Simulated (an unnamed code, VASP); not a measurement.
**Two plane-wave programs on BaZrO3**

INCAR

```
ALGO = Normal
EDIFF = 1E-6
ENCUT = 1340
GGA = PS
GGA_COMPAT = F
ISIF = 2
ISMEAR = 0
LASPH = T
LCHARG = F
LREAL = F
LWAVE = F
NBANDS = 28
NELM = 120
PREC = Accurate
SIGMA = 0.02
```

File KPOINTS:

```
k-points
0
Gamma
  6 6 6
```

Contents of POSCAR:

```
BaZrO3
1.0
    4.1806569948      0.0000000000      0.0000000000
    0.0000000000      4.1806569948      0.0000000000
    0.0000000000      0.0000000000      4.1806569948
Ba Zr O
1 1 3
Direct
    0.0000000000      0.0000000000      0.0000000000
    0.5000000000      0.5000000000      0.5000000000
    0.5000000000      0.5000000000      0.0000000000
    0.5000000000      0.0000000000      0.5000000000
    0.0000000000      0.5000000000      0.5000000000
```

Input for the unnamed code:

```yaml
crystal:
  lattice:
    - [4.1806569948, 0.0, 0.0]
    - [0.0, 4.1806569948, 0.0]
    - [0.0, 0.0, 4.1806569948]
  atoms:
    - { symbol: Ba, position: [0.0, 0.0, 0.0] }
    - { symbol: Zr, position: [0.5, 0.5, 0.5] }
    - { symbol: O, position: [0.5, 0.5, 0.0] }
    - { symbol: O, position: [0.5, 0.0, 0.5] }
    - { symbol: O, position: [0.0, 0.5, 0.5] }
basis:
  ecutwfc: 420
kpoints:
  mp_grid: { grid: [6, 6, 6] }
  band_path:
    path:
      - [[0.0, 0.0, 0.0], [0.0, 0.5, 0.0], [0.5, 0.5, 0.0], [0.0, 0.0, 0.0], [0.5, 0.5, 0.5], [0.0, 0.5, 0.0]]
      - [[0.5, 0.5, 0.5], [0.5, 0.5, 0.0]]
    npoints: 10
hamiltonian:
  xc: pbesol
  pseudopotentials: { kind: paw }
scf:
  occupations: { method: gaussian, width: 0.02 }
  n_extra_bands: 8
output:
  forces: true
  stress: true
  eigenvalues: true
```

Alike in both runs: task single point; functional PBEsol; k mesh 6 × 6 × 6; occupations gaussian, width 0.02 eV; no spin polarisation.

|  | VASP | unnamed code |
| --- | --- | --- |
| version | VASP 6.6.1 | unnamed code |
| potentials or method | VASP PAW PBE potentials, release 64 (Ba_sv, Zr_sv, O_h) | scalar-relativistic, plane waves, PAW |
| plane-wave cutoff (eV) | 1340 | 420 |
| valence electrons in the cell | 40 | 40 |

The unnamed code gave:

| Property | Result |
| --- | --- |
| gap on the k mesh at the Fermi level (eV) | 3.17 |
| least direct gap on the mesh (eV) | 3.36 |
| pressure (GPa) | 0.0 |

Q: Which values does VASP return?

A: gap on the k mesh at the Fermi level (eV): 3.13; least direct gap on the mesh (eV): 3.34; pressure (GPa): 1.0.

VASP's potentials were made for PBE, not for PBEsol.

Spin-orbit coupling is off throughout.

Run times:

- unnamed code: 2.4 s of wall time on 4 threads of an Intel Xeon Platinum 8259CL (Skylake/Cascade Lake), started by `dft run input.yaml --threads 4 --pin off --max-ram 10240MiB --backend cpu --events-out ev --progress --plain --runs-dir out`.

Each time is that of a single run on a shared host, so it is rough. A run may also have computed things that aren't shown. The unnamed code was a development build.
